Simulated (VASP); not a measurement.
# BeTe (P1) in VASP: a series of runs

Runs on BeTe. Level: PBEsol. Tasks: single point.

Everything below comes from runs of VASP 6.6.1. Logs are shortened: lines on timing, memory, paths and dates and some standing lists are left out, and cuts for length are marked.

### 1 The cell of the first run

The typed cell holds 16 atoms: a = 7.607 Å, b = 7.607 Å, c = 7.607 Å, α = 60.00°, β = 60.00°, γ = 60.00°.

### 2 Single point, PBEsol

Input file INCAR:

```
PREC = Accurate ; ENCUT = 520
EDIFF = 1E-6 ; ISMEAR = -1
SIGMA = 0.19 ; LREAL = Auto
LASPH = True ; NELM = 80
ALGO = Normal ; ISIF = 2
LWAVE = False ; LCHARG = False
GGA = PS ; NBANDS = 46
```

Input file KPOINTS:

```
regular mesh
0
Gamma
  2 2 2
```

Input file POSCAR:

```
BeTe
1.0
    0.0000000000      5.3787500000      5.3787500000
    5.3787500000      0.0000000000      5.3787500000
    5.3787500000      5.3787500000      0.0000000000
Be Te
8 8
Direct
   -0.0462524750      0.0428189635     -0.0145815478
    0.0885253079     -0.0034904950      0.4783089937
   -0.0099184755      0.5335016500     -0.0616602370
   -0.0169834069      0.5192179410      0.5107745294
    0.4666491285      0.0925090402     -0.0174583314
    0.5747976760     -0.0447490588      0.4784777132
    0.4348381129      0.5742877992     -0.0180587497
    0.4476902626      0.4437244713      0.4692869161
    0.2397798745      0.2594712526      0.2518159424
    0.2540626540      0.2399459912      0.7546644667
    0.2642240297      0.7516662793      0.2250279340
    0.2683315826      0.7507706251      0.7471489658
    0.7661017894      0.2506768301      0.2623827097
    0.7491906112      0.2470224495      0.7554509877
    0.7380874739      0.7565467813      0.2617645364
    0.7293774576      0.7569007669      0.7368697188
```

Potentials or basis: VASP PAW PBE potentials, release 64 (Be, Te).

Started as:

```sh
$ cat potpaw_PBE.64/Be/POTCAR potpaw_PBE.64/Te/POTCAR > POTCAR
$ mpirun -np 1 vasp_std > vasp.out
```

OUTCAR:

```text
PREC = Accurate
   ENCUT = 520
   EDIFF = 1E-6
   ISMEAR = -1
   LREAL = Auto
   LASPH = True
   NELM = 80
   ISIF = 2
   GGA = PS

 ion  position               nearest neighbor table
   1  0.954  0.043  0.985-  14 2.34  13 2.65  10 2.71  15 2.72  12 2.88  11 2.97
   2  0.089  0.997  0.478-   9 2.27  12 2.44  11 2.74  14 2.90  13 2.93
   3  0.990  0.534  0.938-  16 2.50  10 2.61  12 2.71  13 2.79  15 2.97
   4  0.983  0.519  0.511-  16 2.50  15 2.66  14 2.73  10 2.78  11 2.78   9 2.79
   5  0.467  0.093  0.983-   9 2.38  14 2.40  10 2.43  11 2.98  15 3.00
   6  0.575  0.955  0.478-  16 2.26  15 2.26  13 2.66  12 2.78  10 3.03
   7  0.435  0.574  0.982-  12 2.18  11 2.30  16 2.60   9 2.78  14 3.02
   8  0.448  0.444  0.469-  10 2.24  13 2.33  11 2.42
   9  0.240  0.259  0.252-   2 2.27   5 2.38   7 2.78   4 2.79  13 3.60
  10  0.254  0.240  0.755-   8 2.24   5 2.43   3 2.61   1 2.71   4 2.78   6 3.03  11 3.65  16 3.65

  11  0.264  0.752  0.225-   7 2.30   8 2.42   2 2.74   4 2.78   1 2.97   5 2.98  12 3.62  16 3.63
                            10 3.65
  12  0.268  0.751  0.747-   7 2.18   2 2.44   3 2.71   6 2.78   1 2.88  16 3.49  11 3.62  15 3.63

  13  0.766  0.251  0.262-   8 2.33   1 2.65   6 2.66   3 2.79   2 2.93   9 3.60  14 3.67
  14  0.749  0.247  0.755-   1 2.34   5 2.40   4 2.73   2 2.90   7 3.02  13 3.67
  15  0.738  0.757  0.262-   6 2.26   4 2.66   1 2.72   3 2.97   5 3.00  16 3.58  12 3.63
  16  0.729  0.757  0.737-   6 2.26   3 2.50   4 2.50   7 2.60  12 3.49  15 3.58  11 3.63  10 3.65

  LATTYP: Found a face centered cubic cell.
 ALAT       =    10.7575000000

  Lattice vectors:

 A1 = (   0.0000000000,   5.3787500000,   5.3787500000)
 A2 = (   5.3787500000,   0.0000000000,   5.3787500000)
 A3 = (   5.3787500000,   5.3787500000,   0.0000000000)

Analysis of symmetry for initial positions (statically):
=====================================================================
 Subroutine PRICEL returns:
 Original cell was already a primitive cell.

 Routine SETGRP: Setting up the symmetry group for a
 face centered cubic supercell.

 Subroutine GETGRP returns: Found  1 space group operations
 (whereof  1 operations were pure point group operations)
 out of a pool of 48 trial point group operations.

The static configuration has the point symmetry C_1 .

Analysis of symmetry for dynamics (positions and initial velocities):
=====================================================================
 Subroutine PRICEL returns:
[... 125 lines left out ...]
   NFREE  =      0    steps in history (QN), initial steepest desc. (CG)
   ISIF   =      2    stress and relaxation
   ISYM   =      2    0-nonsym 1-usesym 2-fastsym
   POTIM  = 0.5000    time-step for ionic-motion
   TEBEG  =    0.0;   TEEND  =   0.0 temperature during run
   PSTRESS=    0.0 pullay stress
   NELECT =      64.0000    total number of electrons
   NUPDOWN=      -1.0000    fix difference up-down
   EMIN   =  10.00;   EMAX   =-10.00  energy-range for DOS
   EFERMI =   0.00;   METHOD = LEGACY
   ISMEAR =    -1;   SIGMA  =   0.19  broadening in eV -4-tet -1-fermi 0-gaus
   EFERMI_NEDOS =   21; number of points for ismear=-14 and -15
   IALGO  =     38    algorithm
   IMIX   =      4    mixing-type and parameters
     AMIX     =   0.40;   BMIX     =  1.00
     AMIX_MAG =   1.60;   BMIX_MAG =  1.00
  volume/ion in A,a.u.               =      19.45       131.27
  Fermi-wavevector in a.u.,A,eV,Ry     =   0.966296  1.826034 12.704137  0.933728
  Thomas-Fermi vector in A             =   2.096085
   LORBIT       =      0    0 simple, 1 ext, 2 COOP (PROOUT), +10 PAW based schemes
   GGA     = PS    functional components
   LHFCALC =     F    Hartree Fock is set to
   AEXX    =    0.0000 exact exchange contribution
   IVDW    =     0    specifies the selected vdW correction
   LEPSILON=     F    determine dielectric tensor
   LRPA    =     F    only Hartree local field effects (RPA)
 non-spin polarized calculation
  energy-cutoff  :      520.00
  volume of cell :      311.22
 maximum number of plane-waves:      8393
 NGX is ok and might be reduce to    60
   NGX = 29   NGY = 29   NGZ = 29

 number of electron      63.9999999 magnetization

 Free energy of the ion-electron system (eV)
  ---------------------------------------------------
  ext. energy  EPLUGINS =         0.00000000
  ---------------------------------------------------
  free energy    TOTEN  =       -55.66911480 eV

  energy without entropy =      -55.14168045  energy(sigma->0) =      -55.40539763

 E-fermi :   7.2411     XC(G=0):  -9.9432

 val. band max:        7.2156736000   @ k =   0.0000   0.0000   0.0000
 cond. band min:       7.2896525603   @ k =   0.0000   0.0000   0.0000
 fundamental gap:      0.0739789603
 Fermi energy:         7.2411178926

 k-point     1 :       0.0000    0.0000    0.0000
  band No.  band energies     occupation
      1      -6.4332      2.00000
      2      -4.7161      2.00000
      3      -4.5947      2.00000
      4      -4.5149      2.00000
      5      -4.4772      2.00000
      6      -3.7653      2.00000
[... 365 lines left out ...]
     43      10.5970      0.00000
     44      10.8102      0.00000
 [bands above 44 left out]

------------------------ aborting loop because EDIFF is reached ----------------------------------------

  FORCE on cell =-STRESS in cart. coord.  units (eV):
  Direction    XX          YY          ZZ          XY          YZ          ZX
  --------------------------------------------------------------------------------------
  -------------------------------------------------------------------------------------
  Total        8.3768365     12.1606092      5.3723766      2.4748020     -0.9538677      0.1112355
  in kB       43.1237529     62.6025236     27.6568653     12.7402212     -4.9104882      0.5726378
  external PRESSURE =      44.4610473 kB  Pullay stress =       0.0000000 kB

 VOLUME and BASIS-vectors are now :
 -----------------------------------------------------------------------------
  energy-cutoff  :      520.00
  volume of cell :      311.22
      direct lattice vectors                 reciprocal lattice vectors
     0.000000000  5.378750000  5.378750000    -0.092958401  0.092958401  0.092958401
     5.378750000  0.000000000  5.378750000     0.092958401 -0.092958401  0.092958401
     5.378750000  5.378750000  0.000000000     0.092958401  0.092958401 -0.092958401

 POSITION                                       TOTAL-FORCE (eV/Angst)
 -----------------------------------------------------------------------------------
      5.53063     10.43029      5.36028        -0.119701      0.418676     -0.594112
      7.93268      3.04886      5.83613         0.290826     -0.572874     -0.938310
      7.91667     10.37250      8.19497         0.015958      0.424987      0.002275
      5.54007      8.03473      8.08014        -0.017412     -0.693568      0.103210
      5.78243      7.79483      3.00757        -0.268425      0.326541     -0.169785
      7.71167      5.66530      8.22975         0.644847     -1.264259      0.467412
[... 8 lines left out ...]
      5.47724      5.37795      8.03926        -1.312833     -0.152068      0.601705
      8.03462      7.88658      7.99432         0.052482      1.901312     -0.239646
 -----------------------------------------------------------------------------------
    total drift:                                0.000336      0.001419     -0.002452

  FREE ENERGIE OF THE ION-ELECTRON SYSTEM (eV)
  ---------------------------------------------------
  free  energy   TOTEN  =       -55.6691148027 eV

  energy  without entropy=      -55.1416804501  energy(sigma->0) =      -55.40539763
```

It took 4.4 min on 1 thread of Intel Xeon Platinum 8259CL at 2.50GHz (Skylake/Cascade Lake), shared host; peak memory 0.49 GiB.

Results:

| Quantity | Value |
| --- | --- |
| Free energy | -55.6691 eV |
| Pressure | 4.4 GPa |
| Largest force | 2.611 eV/Å |

Forces in eV/Å, atoms in the order of the input:
```
Be  -0.120  0.419 -0.594
Be   0.291 -0.573 -0.938
Be   0.016  0.425  0.002
Be  -0.017 -0.694  0.103
Be  -0.268  0.327 -0.170
Be   0.645 -1.264  0.467
Be  -0.791  1.704  0.379
Be   0.013 -0.448  1.230
Te   0.319 -0.016  1.100
Te   0.866 -0.203 -1.048
Te   1.417  0.534 -0.544
Te  -0.151 -2.417 -0.977
Te  -0.708  0.367  0.331
Te  -0.251  0.091  0.295
Te  -1.313 -0.152  0.602
Te   0.052  1.901 -0.240
```

Levels at points of the mesh, in eV from the Fermi level:
```tsv
k point	band 28	band 29	band 30	band 31	band 32	band 33	band 34	band 35	band 36	band 37
(0.00, 0.00, 0.00)	-0.90	-0.74	-0.68	-0.52	-0.50	-0.03	0.05	0.16	1.44	1.63
(0.50, 0.00, 0.00)	-1.74	-1.09	-0.66	-0.47	-0.31	0.36	0.59	0.70	0.86	1.07
(0.00, 0.50, 0.00)	-1.96	-1.02	-0.84	-0.32	-0.21	0.42	0.62	0.72	0.78	0.91
(0.00, 0.00, 0.50)	-1.82	-1.16	-0.86	-0.24	-0.05	0.51	0.59	0.69	0.83	0.93
(0.50, 0.50, 0.50)	-1.89	-0.87	-0.79	-0.47	-0.37	0.48	0.62	0.73	0.76	0.89
(0.50, 0.50, 0.00)	-1.91	-1.18	-0.90	-0.81	-0.54	0.85	1.07	1.59	1.79	1.89
(0.00, 0.50, 0.50)	-1.89	-1.28	-0.89	-0.67	-0.58	0.79	1.16	1.65	1.72	1.77
(0.50, 0.00, 0.50)	-1.84	-1.39	-0.94	-0.78	-0.55	0.87	1.04	1.66	1.81	2.04
```

Caveat: the k points lie up to 0.51 Å⁻¹ apart; the PAW data sets were made with another functional, which shifts forces and pressure a little; spin-orbit coupling is left out, which moves the levels of the heavy elements.

[end of part 1 of 2]
